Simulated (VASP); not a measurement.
# RbGeF3 (Cmmm) in VASP: single point with PBE

Aim: the single point of RbGeF3 with PBE.

Program: VASP 6.6.1. These are calculated values, not measurements. Logs are shortened: lines on timing, memory, paths and dates and some standing lists are left out, and cuts for length are marked.

**1. The cell of the first run**

It takes space group Cmmm (No. 65, orthorhombic). Conventional cell: a = 6.132 Å, b = 6.382 Å, c = 4.424 Å, α = 90.00°, β = 90.00°, γ = 90.00°. Rb (site symmetry mmm) has 12 F at 3.07 to 3.19 Å and 8 Ge at 3.78 to 3.88 Å within 4.0 Å. Within 2.9 Å of Ge (site symmetry mmm) lie 6 F at 2.21 Å. F (site symmetry mmm) has 2 Ge at 2.21 Å within 2.9 Å. F (site symmetry 2/m) has 2 Ge at 2.21 Å within 2.9 Å.

**2. Single point, PBE (shear xy strain +4.0%)**

INCAR reads:

```
  ALGO = Normal
  EDIFF = 1E-6
  ENCUT = 520
  GGA = PE
  ISIF = 2
  ISMEAR = -1
  LASPH = True
  LCHARG = True
  LELF = True
  LREAL = False
  LVHAR = True
  LWAVE = False
  NBANDS = 30
  NELM = 100
  PREC = Accurate
  SIGMA = 0.02
```

KPOINTS reads:

```
k-points
0
Gamma
  6 6 6
```

POSCAR reads:

```
RbGeF3
1.0
    4.4243601843      0.0884872037      0.0000000000
    0.0884872037      4.4243601843      0.0000000000
    0.0000000000      0.0000000000      4.4243601843
Rb Ge F
1 1 3
Direct
    0.0000000000      0.0000000000      0.0000000000
    0.5000000000      0.5000000000      0.5000000000
    0.5000000000      0.5000000000      0.0000000000
    0.5000000000      0.0000000000      0.5000000000
    0.0000000000      0.5000000000      0.5000000000
```

Potentials or basis: VASP PAW PBE potentials, release 64 (Rb_sv, Ge_d, F).

The run is started by

```
> cat potpaw_PBE.64/Rb_sv/POTCAR potpaw_PBE.64/Ge_d/POTCAR potpaw_PBE.64/F/POTCAR > POTCAR
> mpirun -np 1 vasp_std > vasp.out
```

OUTCAR:

```text
EDIFF = 1E-6
   ENCUT = 520
   GGA = PE
   ISIF = 2
   ISMEAR = -1
   LASPH = True
   LREAL = False
   NELM = 100
   PREC = Accurate

 ion  position               nearest neighbor table
   1  0.000  0.000  0.000-   3 3.07   3 3.07   4 3.13   5 3.13   4 3.13   5 3.13   5 3.13   5 3.13
                             4 3.13   4 3.13   3 3.19   3 3.19   2 3.78   2 3.78   2 3.78   2 3.78
   2  0.500  0.500  0.500-   3 2.21   3 2.21   5 2.21   4 2.21   4 2.21   5 2.21   1 3.78   1 3.78
                             1 3.78   1 3.78   1 3.88   1 3.88   1 3.88   1 3.88
   3  0.500  0.500  0.000-   2 2.21   2 2.21   1 3.07   1 3.07   1 3.19   1 3.19
   4  0.500  0.000  0.500-   2 2.21   2 2.21   1 3.13   1 3.13   1 3.13   1 3.13
   5  0.000  0.500  0.500-   2 2.21   2 2.21   1 3.13   1 3.13   1 3.13   1 3.13

  LATTYP: Found a base centered orthorhombic cell.
 ALAT       =     6.1318503739
 B/A-ratio  =     1.0408163265
 C/A-ratio  =     0.7215375318

  Lattice vectors:

 A1 = (  -0.0884872037,  -4.4243601843,   0.0000000000)
 A2 = (   4.4243601843,   0.0884872037,   0.0000000000)
 A3 = (   0.0000000000,   0.0000000000,   4.4243601843)

Analysis of symmetry for initial positions (statically):
=====================================================================
 Subroutine PRICEL returns:
 Original cell was already a primitive cell.

 Routine SETGRP: Setting up the symmetry group for a
 base centered orthorhombic supercell.

 Subroutine GETGRP returns: Found  8 space group operations
 (whereof  8 operations were pure point group operations)
 out of a pool of  8 trial point group operations.

The static configuration has the point symmetry D_2h.

Analysis of symmetry for dynamics (positions and initial velocities):
=====================================================================
 Subroutine PRICEL returns:
 Original cell was already a primitive cell.

 Routine SETGRP: Setting up the symmetry group for a
 base centered orthorhombic supercell.

 Subroutine GETGRP returns: Found  8 space group operations
 (whereof  8 operations were pure point group operations)
 out of a pool of  8 trial point group operations.

The dynamic configuration has the point symmetry D_2h.

 Subroutine INISYM returns: Found  8 space group operations
 (whereof  8 operations are pure point group operations),
 and found     1 'primitive' translations

----------------------------------------------------------------------------------------

                                     Primitive cell

  volume of cell :      86.5720

  direct lattice vectors                    reciprocal lattice vectors
     4.424360184  0.088487204  0.000000000     0.226111826 -0.004522237  0.000000000
     0.088487204  4.424360184  0.000000000    -0.004522237  0.226111826  0.000000000
     0.000000000  0.000000000  4.424360184     0.000000000  0.000000000  0.226021381

  length of vectors
     4.425244968  4.425244968  4.424360184     0.226157044  0.226157044  0.226021381

  position of ions in fractional coordinates (direct lattice)
     0.000000000  0.000000000  0.000000000
     0.500000000  0.500000000  0.500000000
     0.500000000  0.500000000  0.000000000
     0.500000000  0.000000000  0.500000000
     0.000000000  0.500000000  0.500000000

  ion indices of the primitive-cell ions
   primitive index   ion index
                 1           1
                 2           2
                 3           3
                 4           4
                 5           5

----------------------------------------------------------------------------------------

 KPOINTS: k-points

Automatic generation of k-mesh.
 Grid dimensions read from file:
 generate k-points for:    6    6    6

 Generating k-lattice:

  Cartesian coordinates                     Fractional coordinates (reciprocal lattice)
     0.037685304 -0.000753706  0.000000000     0.166666667  0.000000000  0.000000000
    -0.000753706  0.037685304  0.000000000     0.000000000  0.166666667  0.000000000
     0.000000000  0.000000000  0.037670230     0.000000000  0.000000000  0.166666667

  Length of vectors
     0.037692841  0.037692841  0.037670230

  Shift w.r.t. Gamma in fractional coordinates (k-lattice)
     0.000000000  0.000000000  0.000000000

 Subroutine IBZKPT returns following result:
 ===========================================

 Found     52 irreducible k-points:

 Following reciprocal coordinates:
            Coordinates               Weight
  0.000000  0.000000  0.000000      1.000000
  0.166667 -0.000000  0.000000      4.000000
  0.333333  0.000000  0.000000      4.000000
  0.500000  0.000000  0.000000      2.000000
  0.166667  0.166667  0.000000      2.000000
  0.333333  0.166667  0.000000      4.000000
[... 16 lines left out ...]
  0.333333  0.333333  0.166667      4.000000
  0.500000  0.333333  0.166667      8.000000
 [... further k-points ...]
   k-points           NKPTS =     52   k-points in BZ     NKDIM =     52   number of bands    NBANDS=     30
   number of dos      NEDOS =    301   number of ions     NIONS =      5
   total plane-waves  NPLWV =  46656
   dimension x,y,z NGX =    36 NGY =   36 NGZ =   36
   dimension x,y,z NGXF=    72 NGYF=   72 NGZF=   72
   ions per type =               1   1   3
   NGX,Y,Z   is equivalent  to a cutoff of  13.52, 13.52, 13.53 a.u.
   NGXF,Y,Z  is equivalent  to a cutoff of  27.05, 27.05, 27.05 a.u.
 SYSTEM =  unknown system
   PREC   = accura    normal or accurate (medium, high low for compatibility)
   ISTART =      0    job   : 0-new  1-cont  2-samecut
   ICHARG =      2    charge: 1-file 2-atom 10-const
   ISPIN  =      1    spin polarized calculation?
   LNONCOLLINEAR =      F non collinear calculations
   LSORBIT =      F    spin-orbit coupling
   LASPH  =      T    aspherical Exc in radial PAW
   ENCUT  =  520.0 eV  38.22 Ry    6.18 a.u.   8.23  8.23  8.23*2*pi/ulx,y,z
   NELM   =    100;   NELMIN=  2; NELMDL= -5     # of ELM steps
   EDIFF  = 0.1E-05   stopping-criterion for ELM
   LREAL  =      F    real-space projection
   EDIFFG = 0.1E-04   stopping-criterion for IOM
   NSW    =      0    number of steps for IOM
   IBRION =     -1    ionic relax: 0-MD 1-quasi-New 2-CG
   NFREE  =      0    steps in history (QN), initial steepest desc. (CG)
   ISIF   =      2    stress and relaxation
   ISYM   =      2    0-nonsym 1-usesym 2-fastsym
   POTIM  = 0.5000    time-step for ionic-motion
   TEBEG  =    0.0;   TEEND  =   0.0 temperature during run
   PSTRESS=    0.0 pullay stress
   NELECT =      44.0000    total number of electrons
   NUPDOWN=      -1.0000    fix difference up-down
   EMIN   =  10.00;   EMAX   =-10.00  energy-range for DOS
   EFERMI =   0.00;   METHOD = LEGACY
   ISMEAR =    -1;   SIGMA  =   0.02  broadening in eV -4-tet -1-fermi 0-gaus
   EFERMI_NEDOS =   21; number of points for ismear=-14 and -15
   IALGO  =     38    algorithm
   IMIX   =      4    mixing-type and parameters
     AMIX     =   0.40;   BMIX     =  1.00
     AMIX_MAG =   1.60;   BMIX_MAG =  1.00
  volume/ion in A,a.u.               =      17.31       116.84
  Fermi-wavevector in a.u.,A,eV,Ry     =   1.306471  2.468873 23.223334  1.706867
  Thomas-Fermi vector in A             =   2.437271
   LORBIT       =      0    0 simple, 1 ext, 2 COOP (PROOUT), +10 PAW based schemes
   GGA     = PE    functional components
   LHFCALC =     F    Hartree Fock is set to
   AEXX    =    0.0000 exact exchange contribution
   IVDW    =     0    specifies the selected vdW correction
   LEPSILON=     F    determine dielectric tensor
   LRPA    =     F    only Hartree local field effects (RPA)
 non-spin polarized calculation
  energy-cutoff  :      520.00
  volume of cell :       86.57
 maximum number of plane-waves:      2354
 NGX is ok and might be reduce to    36

 number of electron      43.9999979 magnetization

 Free energy of the ion-electron system (eV)
  ---------------------------------------------------
  ext. energy  EPLUGINS =         0.00000000
  ---------------------------------------------------
  free energy    TOTEN  =       -22.57291203 eV

  energy without entropy =      -22.57291203  energy(sigma->0) =      -22.57291203

 E-fermi :   2.9924     XC(G=0):  -9.0812

 val. band max:        2.5582805216   @ k =   0.5000   0.5000   0.5000
 cond. band min:       4.2325261942   @ k =   0.5000   0.5000   0.5000
 fundamental gap:      1.6742456726
 Fermi energy:         2.9923719550

 k-point     1 :       0.0000    0.0000    0.0000
  band No.  band energies     occupation
      1     -24.4828      2.00000
      2     -22.8791      2.00000
      3     -22.8775      2.00000
      4     -22.7033      2.00000
      5     -22.7014      2.00000
      6     -22.6993      2.00000
[... 22 lines left out ...]
     29       9.5622      0.00000
     30       9.7067      0.00000

 k-point     2 :       0.1667   -0.0000    0.0000
  band No.  band energies     occupation
      1     -24.4772      2.00000
      2     -22.8786      2.00000
      3     -22.8549      2.00000
      4     -22.7034      2.00000
      5     -22.7016      2.00000
      6     -22.6994      2.00000
[... 22 lines left out ...]
     29       9.8014      0.00000
     30      10.1406      0.00000

 k-point     3 :       0.3333    0.0000    0.0000
  band No.  band energies     occupation
      1     -24.4660      2.00000
      2     -22.8785      2.00000
      3     -22.8079      2.00000
      4     -22.7037      2.00000
      5     -22.7020      2.00000
      6     -22.6996      2.00000
[... 22 lines left out ...]
     29      10.1610      0.00000
     30      10.9431      0.00000

 k-point     4 :       0.5000    0.0000    0.0000
  band No.  band energies     occupation
      1     -24.4603      2.00000
      2     -22.8784      2.00000
      3     -22.7838      2.00000
      4     -22.7038      2.00000
      5     -22.7021      2.00000
      6     -22.6997      2.00000
[... 616 lines left out ...]
     29      10.1033      0.00000
     30      10.1694      0.00000

 k-point    23 :       0.3333    0.3333    0.1667
  band No.  band energies     occupation
      1     -24.4514      2.00000
      2     -22.8193      2.00000
      3     -22.7607      2.00000
      4     -22.7042      2.00000
      5     -22.7025      2.00000
      6     -22.7002      2.00000
[... 22 lines left out ...]
     29       9.9893      0.00000
     30      10.1253      0.00000

 k-point    24 :       0.5000    0.3333    0.1667
  band No.  band energies     occupation
      1     -24.4472      2.00000
      2     -22.8151      2.00000
      3     -22.7368      2.00000
      4     -22.7043      2.00000
      5     -22.7026      2.00000
      6     -22.7003      2.00000
[... 22 lines left out ...]
     29      10.2369      0.00000
     30      10.4797      0.00000

 [... further k-points ...]

------------------------ aborting loop because EDIFF is reached ----------------------------------------

  FORCE on cell =-STRESS in cart. coord.  units (eV):
  Direction    XX          YY          ZZ          XY          YZ          ZX
  --------------------------------------------------------------------------------------
  -------------------------------------------------------------------------------------
  Total        1.3126994      1.3126994      1.3140685     -0.3648000      0.0000000      0.0000000
  in kB       24.2939538     24.2939538     24.3192914     -6.7513050      0.0000000      0.0000000
  external PRESSURE =      24.3023997 kB  Pullay stress =       0.0000000 kB

 VOLUME and BASIS-vectors are now :
 -----------------------------------------------------------------------------
  energy-cutoff  :      520.00
  volume of cell :       86.57
      direct lattice vectors                 reciprocal lattice vectors
     4.424360184  0.088487204  0.000000000     0.226111826 -0.004522237  0.000000000
     0.088487204  4.424360184  0.000000000    -0.004522237  0.226111826  0.000000000
     0.000000000  0.000000000  4.424360184     0.000000000  0.000000000  0.226021381

 POSITION                                       TOTAL-FORCE (eV/Angst)
 -----------------------------------------------------------------------------------
      0.00000      0.00000      0.00000         0.000000      0.000000      0.000000
      2.25642      2.25642      2.21218        -0.000000      0.000000      0.000000
      2.25642      2.25642      0.00000        -0.000000      0.000000      0.000000
      2.21218      0.04424      2.21218         0.000000      0.000000      0.000000
      0.04424      2.21218      2.21218         0.000000      0.000000      0.000000
 -----------------------------------------------------------------------------------
    total drift:                                0.000000      0.000000      0.000000

  FREE ENERGIE OF THE ION-ELECTRON SYSTEM (eV)
  ---------------------------------------------------
  free  energy   TOTEN  =       -22.5729120330 eV

  energy  without entropy=      -22.5729120330  energy(sigma->0) =      -22.57291203
```

It took 46 s on 1 thread of Intel Xeon 6975P-C (Granite Rapids), shared host; peak memory 0.28 GiB.

What came out:

* Free energy: -22.5729 eV
* Pressure: 2.4 GPa
* Band gap on the k mesh: 1.67 eV

Caveat: the cell differs from its parent crystal (shear xy strain +4.0%).
